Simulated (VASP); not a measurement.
# SrCl2 (P1) in VASP: single point with PBEsol

Aim: the single point of SrCl2 with PBEsol.

Everything below comes from runs of VASP 6.6.1. Logs are shortened: lines on timing, memory, paths and dates and some standing lists are left out, and cuts for length are marked.

## 1. The cell of the first run

The typed cell holds 12 atoms: a = 6.843 Å, b = 7.137 Å, c = 6.971 Å, α = 89.40°, β = 90.21°, γ = 90.75°.

## 2. Single point, PBEsol (atoms moved at random and the cell strained at random)

The input, INCAR:

```
  PREC = Accurate
  ENCUT = 520
  EDIFF = 1E-7
  ISMEAR = 0
  SIGMA = 0.05
  LREAL = False
  LASPH = True
  NELM = 100
  ALGO = Normal
  ISIF = 2
  LWAVE = False
  LCHARG = True
  GGA = PS
  LELF = True
  LVHAR = True
  NBANDS = 60
```

The input, KPOINTS:

```
Automatic mesh
0
Gamma
  4 4 4
```

The input, POSCAR:

```
SrCl2
1.0
    6.8426666348      0.0454286329      0.0127961003
   -0.0454286329     -7.1372395861     -0.0369194623
   -0.0127961003     -0.0369194623     -6.9713754083
Sr Cl
4 8
Direct
    0.0033025100      0.5000420109      0.5052003397
    0.4998834312      0.0022761050      0.4991291273
    0.5012274600      0.5027305025     -0.0006386194
   -0.0019408751     -0.0007553409     -0.0069468386
    0.2574895753      0.2540374934      0.2539653318
    0.7506449540      0.7464261107      0.2488535150
    0.7495387745      0.2500522899      0.7568264865
    0.2475312877      0.7487947313      0.7453955466
    0.7417140419      0.7454461071      0.7519158694
    0.2520910138      0.2446929978      0.7451148889
    0.2427397850      0.7525957506      0.2533452040
    0.7557780418      0.2536612415      0.2478391487
```

Potentials or basis: VASP PAW PBE potentials, release 64 (Sr_sv, Cl).

Run with:

```console
$ cat potpaw_PBE.64/Sr_sv/POTCAR potpaw_PBE.64/Cl/POTCAR > POTCAR
$ mpirun -np 1 vasp_std > vasp.out
```

OUTCAR:

```text
PREC = Accurate
   ENCUT = 520
   EDIFF = 1E-7
   ISMEAR = 0
   LREAL = False
   LASPH = True
   NELM = 100
   ISIF = 2
   GGA = PS

 ion  position               nearest neighbor table
   1  0.003  0.500  0.505-   8 2.95  11 2.98  10 3.00  12 3.02   7 3.03   6 3.04   5 3.06   9 3.07
                             3 4.84   3 4.87   2 4.91   4 4.91   3 4.91   3 4.91   2 4.92   2 4.95
   2  0.500  0.002  0.499-   5 2.98  10 2.99   8 3.01  11 3.03   9 3.03  12 3.04   7 3.04   6 3.08
                             4 4.84   4 4.87   1 4.91   4 4.91   4 4.92   1 4.92   1 4.95   3 4.96
   3  0.501  0.503  0.999-   9 2.93   6 2.99   5 2.99   7 3.03  12 3.03   8 3.04  10 3.07  11 3.10
                             1 4.84   1 4.87   4 4.88   1 4.91   1 4.91   4 4.94   2 4.96   2 4.96
   4  0.998  0.999  0.993-   7 2.97  10 2.99   9 3.02   6 3.03  11 3.03   8 3.04  12 3.06   5 3.12
                             2 4.84   2 4.87   3 4.88   1 4.91   2 4.91   2 4.92   3 4.94   1 4.95
   5  0.257  0.254  0.254-   2 2.98   3 2.99   1 3.06   4 3.12
   6  0.751  0.746  0.249-   3 2.99   4 3.03   1 3.04   2 3.08
   7  0.750  0.250  0.757-   4 2.97   1 3.03   3 3.03   2 3.04
   8  0.248  0.749  0.745-   1 2.95   2 3.01   3 3.04   4 3.04
   9  0.742  0.745  0.752-   3 2.93   4 3.02   2 3.03   1 3.07
  10  0.252  0.245  0.745-   4 2.99   2 2.99   1 3.00   3 3.07
  11  0.243  0.753  0.253-   1 2.98   2 3.03   4 3.03   3 3.10
  12  0.756  0.254  0.248-   1 3.02   3 3.03   2 3.04   4 3.06

  LATTYP: Found a triclinic cell.
 ALAT       =     6.8428293984
 B/A-ratio  =     1.4248981370
 C/A-ratio  =     1.0430597099
 COS(alpha) =     0.0016394891
 COS(beta)  =     0.0130129653
 COS(gamma) =     0.6991300416

  Lattice vectors:

 A1 = (   6.8426666348,   0.0454286329,   0.0127961003)
 A2 = (   6.8298705345,   0.0085091706,  -6.9585793080)
 A3 = (   0.0454286329,   7.1372395861,   0.0369194623)

Analysis of symmetry for initial positions (statically):
=====================================================================
 Subroutine PRICEL returns:
 Original cell was already a primitive cell.

 Routine SETGRP: Setting up the symmetry group for a
 triclinic supercell.

 Subroutine GETGRP returns: Found  1 space group operations
 (whereof  1 operations were pure point group operations)
 out of a pool of  2 trial point group operations.

The static configuration has the point symmetry C_1 .

Analysis of symmetry for dynamics (positions and initial velocities):
=====================================================================
 Subroutine PRICEL returns:
 Original cell was already a primitive cell.
[... 136 lines left out ...]
   POTIM  = 0.5000    time-step for ionic-motion
   TEBEG  =    0.0;   TEEND  =   0.0 temperature during run
   PSTRESS=    0.0 pullay stress
   NELECT =      96.0000    total number of electrons
   NUPDOWN=      -1.0000    fix difference up-down
   EMIN   =  10.00;   EMAX   =-10.00  energy-range for DOS
   EFERMI =   0.00;   METHOD = LEGACY
   ISMEAR =     0;   SIGMA  =   0.05  broadening in eV -4-tet -1-fermi 0-gaus
   EFERMI_NEDOS =   21; number of points for ismear=-14 and -15
   IALGO  =     38    algorithm
   IMIX   =      4    mixing-type and parameters
     AMIX     =   0.40;   BMIX     =  1.00
     AMIX_MAG =   1.60;   BMIX_MAG =  1.00
  volume/ion in A,a.u.               =      28.37       191.45
  Fermi-wavevector in a.u.,A,eV,Ry     =   1.073539  2.028694 15.680519  1.152486
  Thomas-Fermi vector in A             =   2.209341
   LORBIT       =      0    0 simple, 1 ext, 2 COOP (PROOUT), +10 PAW based schemes
   GGA     = PS    functional components
   LHFCALC =     F    Hartree Fock is set to
   AEXX    =    0.0000 exact exchange contribution
   IVDW    =     0    specifies the selected vdW correction
   LEPSILON=     F    determine dielectric tensor
   LRPA    =     F    only Hartree local field effects (RPA)
 non-spin polarized calculation
 Gauss-broadening in eV      SIGMA  =   0.05
  energy-cutoff  :      520.00
  volume of cell :      340.44
 maximum number of plane-waves:      9185
 NGX is ok and might be reduce to    54

 number of electron      96.0000004 magnetization

 Free energy of the ion-electron system (eV)
  ---------------------------------------------------
  ext. energy  EPLUGINS =         0.00000000
  ---------------------------------------------------
  free energy    TOTEN  =       -53.25324921 eV

  energy without entropy =      -53.25324921  energy(sigma->0) =      -53.25324921

 E-fermi :   0.4530     XC(G=0):  -8.4787

 val. band max:        0.2178534132   @ k =   0.0000   0.0000   0.0000
 cond. band min:       5.1509406039   @ k =   0.0000   0.0000   0.0000
 fundamental gap:      4.9330871907
 Fermi energy:         0.4530103140

 k-point     1 :       0.0000    0.0000    0.0000
  band No.  band energies     occupation
      1     -32.7791      2.00000
      2     -32.7491      2.00000
      3     -32.7186      2.00000
      4     -32.7117      2.00000
      5     -15.1282      2.00000
      6     -15.1166      2.00000
[... 1501 lines left out ...]
     59       7.2960      0.00000
     60       7.3769      0.00000

 [... further k-points ...]
[... 5 lines left out ...]
  --------------------------------------------------------------------------------------
  -------------------------------------------------------------------------------------
  Total        0.1492168     -4.2942583     -1.8414113     -0.3040135     -0.4826743     -0.0517410
  in kB        0.7022406    -20.2095342     -8.6660052     -1.4307411     -2.2715503     -0.2435020
  external PRESSURE =      -9.3910996 kB  Pullay stress =       0.0000000 kB

 VOLUME and BASIS-vectors are now :
 -----------------------------------------------------------------------------
  energy-cutoff  :      520.00
  volume of cell :      340.44
      direct lattice vectors                 reciprocal lattice vectors
     6.842666635  0.045428633  0.012796100     0.146148515 -0.000928875 -0.000263339
    -0.045428633 -7.137239586 -0.036919462     0.000928875 -0.140119933  0.000740351
    -0.012796100 -0.036919462 -6.971375408     0.000263339  0.000740351 -0.143448121

 POSITION                                       TOTAL-FORCE (eV/Angst)
 -----------------------------------------------------------------------------------
     -0.00658     -3.58742     -3.54036        -0.094873      0.053386      0.143952
      3.41405     -0.01196     -3.47330         0.059986      0.038612      0.101742
      3.39411     -3.60223     -6.97907        -0.090037      0.075054     -0.133223
      6.77128     -7.12317     -6.94707         0.036944      0.008090     -0.194994
      1.74712     -1.81081     -1.77657        -0.105136      0.026601      0.108462
      5.09932     -5.30251     -1.75280        -0.087596     -0.103513     -0.065638
      5.10780     -1.77857     -5.27576        -0.009621      0.014878      0.119257
      1.65022     -5.36060     -5.22091        -0.029019     -0.017097     -0.151948
      5.03182     -5.31449     -5.25992         0.160897     -0.107822      0.112494
      1.70432     -1.76249     -5.20028        -0.011652     -0.058775     -0.108858
      1.62356     -5.36978     -1.79084         0.146953     -0.025408      0.135460
      5.15684     -1.78526     -1.72747         0.023153      0.095993     -0.066706
 -----------------------------------------------------------------------------------
    total drift:                                0.000018     -0.000225      0.000191

  FREE ENERGIE OF THE ION-ELECTRON SYSTEM (eV)
  ---------------------------------------------------
  free  energy   TOTEN  =       -53.2532492054 eV

  energy  without entropy=      -53.2532492054  energy(sigma->0) =      -53.25324921
```

OSZICAR:

```text
N       E                     dE             d eps       ncg     rms          rms(c)
DAV:   1     0.704320127175E+03    0.70432E+03   -0.44381E+04  4320   0.143E+03
DAV:   2     0.125982783978E+02   -0.69172E+03   -0.66855E+03  5708   0.303E+02
DAV:   3    -0.516729507469E+02   -0.64271E+02   -0.63988E+02  5724   0.857E+01
DAV:   4    -0.540361965567E+02   -0.23632E+01   -0.23592E+01  6736   0.174E+01
DAV:   5    -0.541682684736E+02   -0.13207E+00   -0.13205E+00  6484   0.284E+00    0.277E+01
DAV:   6    -0.532119704728E+02    0.95630E+00   -0.23312E+00  5208   0.491E+00    0.176E+01
DAV:   7    -0.532565890029E+02   -0.44619E-01   -0.18830E+00  5756   0.467E+00    0.223E+00
DAV:   8    -0.532397446641E+02    0.16844E-01   -0.36749E-01  5124   0.183E+00    0.680E-01
DAV:   9    -0.532466560961E+02   -0.69114E-02   -0.14393E-02  5596   0.413E-01    0.269E-01
DAV:  10    -0.532522002515E+02   -0.55442E-02   -0.56136E-03  5576   0.229E-01    0.678E-02
DAV:  11    -0.532529272025E+02   -0.72695E-03   -0.60982E-04  5240   0.758E-02    0.516E-02
DAV:  12    -0.532532104932E+02   -0.28329E-03   -0.27395E-04  5212   0.450E-02    0.148E-02
DAV:  13    -0.532532406641E+02   -0.30171E-04   -0.29254E-05  5672   0.143E-02    0.921E-03
DAV:  14    -0.532532491166E+02   -0.84525E-05   -0.12770E-05  4848   0.101E-02    0.321E-03
DAV:  15    -0.532532492054E+02   -0.88811E-07   -0.54222E-07  5096   0.253E-03
   1 F= -.53253249E+02 E0= -.53253249E+02  d E =-.109186E-12
```

Run time: 24 min. Hardware: 1 thread of Oxide Virtual Turin-like, shared host; peak memory 0.68 GiB.

What came out:

| Quantity | Value |
| --- | --- |
| Free energy | -53.2532 eV |
| Pressure | -0.9 GPa |
| Largest force | 0.224 eV/Å |
| Band gap on the k mesh | 4.93 eV |

Forces on the atoms (eV/Å):
```
Sr  -0.095  0.053  0.144
Sr   0.060  0.039  0.102
Sr  -0.090  0.075 -0.133
Sr   0.037  0.008 -0.195
Cl  -0.105  0.027  0.108
Cl  -0.088 -0.104 -0.066
Cl  -0.010  0.015  0.119
Cl  -0.029 -0.017 -0.152
Cl   0.161 -0.108  0.112
Cl  -0.012 -0.059 -0.109
Cl   0.147 -0.025  0.135
Cl   0.023  0.096 -0.067
```

Stress tensor (GPa, compression positive):
```
 0.07 -0.14 -0.02
-0.14 -2.02 -0.23
-0.02 -0.23 -0.87
```

Levels at points of the mesh, in eV from the valence-band top:
| k point | band 45 | band 46 | band 47 | band 48 | band 49 | band 50 | band 51 | band 52 |
| --- | --- | --- | --- | --- | --- | --- | --- | --- |
| (0.00, 0.00, 0.00) | -0.27 | -0.25 | -0.13 | 0.00 | 4.93 | 5.19 | 5.21 | 5.23 |
| (0.50, 0.00, 0.00) | -0.44 | -0.44 | -0.30 | -0.29 | 5.77 | 5.79 | 6.03 | 6.06 |
| (0.00, 0.50, 0.00) | -0.34 | -0.31 | -0.13 | -0.12 | 5.71 | 5.72 | 5.85 | 5.88 |
| (0.50, 0.50, 0.00) | -0.42 | -0.42 | -0.40 | -0.39 | 5.94 | 5.95 | 5.99 | 6.01 |
| (0.00, 0.00, 0.50) | -0.39 | -0.24 | -0.23 | -0.11 | 5.74 | 5.75 | 5.96 | 5.97 |
| (0.50, 0.00, 0.50) | -0.66 | -0.64 | -0.51 | -0.49 | 6.05 | 6.06 | 6.12 | 6.14 |
| (0.00, 0.50, 0.50) | -0.36 | -0.34 | -0.20 | -0.19 | 5.85 | 5.86 | 5.90 | 5.93 |
| (0.50, 0.50, 0.50) | -1.19 | -1.18 | -1.15 | -1.14 | 6.38 | 6.39 | 6.42 | 6.43 |

Caveat: the cell differs from its parent crystal (atoms moved at random and the cell strained at random); the PAW data sets were made with another functional, which shifts forces and pressure a little. A k mesh can miss the band edges.
